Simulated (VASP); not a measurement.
Input of a VASP 6.6.1 run:

INCAR

```
  ALGO = Normal
  EDIFF = 1E-7
  ENCUT = 520
  GGA = PE
  ISIF = 2
  ISMEAR = 0
  LASPH = True
  LCHARG = True
  LELF = True
  LREAL = False
  LVHAR = True
  LWAVE = False
  NBANDS = 27
  NELM = 60
  PREC = Accurate
  SIGMA = 0.02
```

File KPOINTS:

```
k-points
0
Gamma
  12 12 12
```

POSCAR

```
InSe
1.0
    2.0443778095      1.1803220787      9.2016007973
   -2.0443778095      1.1803220787      9.2016007973
    0.0000000000     -2.3606441573      9.2016007973
In Se
2 2
Direct
    0.0049162600      0.0049162600      0.0049162600
    0.1072657205      0.1072657205      0.1072657205
    0.6254901463      0.6254901463      0.6254901463
    0.8200278733      0.8200278733      0.8200278733
```

Potentials or basis: VASP PAW PBE potentials, release 64 (In_d, Se).

The run is started by

```sh
$ cat potpaw_PBE.64/In_d/POTCAR potpaw_PBE.64/Se/POTCAR > POTCAR
$ mpirun -np 1 vasp_std > vasp.out
```

(1) Estimate the pressure.

(2) What does it give for the band gap on the k mesh?

Answers

(1) 0.0 GPa.

(2) 0.69 eV.

Caveat: spin-orbit coupling is left out, which moves the levels of the heavy elements.

**Measured values to compare with.**

“The Interaction of Hydrogen with the van der Waals Crystal γ-InSe”, 2020, pmc:7321205 reports, for a bulk crystal of InSe at 300 K: band gap 1.25 eV.

Measured gap of InSe: 1.25 eV (300 K; “The Interaction of Hydrogen with the van der Waals Crystal γ-InSe”, 2020, pmc:7321205). This calculation gives 0.69 eV (-0.56 eV). Spin-orbit coupling on In, Se is left out. The value is that of PBE on a finite k mesh, which can miss the band edges, without temperature or zero-point motion. Semilocal functionals fall short of measured gaps as a rule.

Run time: the PBE single point behind this (4 atoms in its input) needed 28 min on one MPI rank of Intel Xeon 6975P-C (Granite Rapids). The host was shared with other jobs.
